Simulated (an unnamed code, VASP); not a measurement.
W: VASP beside the unnamed code

```xyz
2
Lattice="3.1834 0.0000 0.0000 0.0000 3.1834 0.0000 0.0000 0.0000 3.1834" Properties=species:S:1:pos:R:3 pbc="T T T"
W     0.0000    0.0000    0.0000
W     1.5917    1.5917    1.5917
```

Alike in both runs: task single point; functional PBE; k mesh 11 × 11 × 11; occupations fermi-dirac, width 0.08 eV; no spin polarisation.

|  | VASP | unnamed code |
| --- | --- | --- |
| version | VASP 6.6.1 | unnamed code |
| potentials or method | VASP PAW PBE potentials, release 64 (W_sv), cutoff 520 eV | all-electron LAPW, scalar-relativistic |

```tsv
	VASP	unnamed code	unnamed code less VASP
pressure (GPa)	0.4	0.0	-0.44
```

The unnamed code ran all-electron here, and VASP with PAW potentials.

Spin-orbit coupling is off throughout.

Time and hardware:

|  | VASP | unnamed code |
| --- | --- | --- |
| wall time | not given | 7.9 s |
| run on | 1 core | 2 threads |
| processor | Intel Xeon 6975P-C (Granite Rapids) | Intel Xeon 6975P-C (Granite Rapids) |
| launch command | `mpirun -np 1 vasp_std > vasp.out` | `dft run input.yaml --threads 2 --pin off --max-ram 4096MiB --backend cpu --events-out ev --progress --plain --runs-dir out` |

Each run was timed once on a host shared with other jobs, which can slow it. A time includes anything else that the run computed. The unnamed code was a development build.
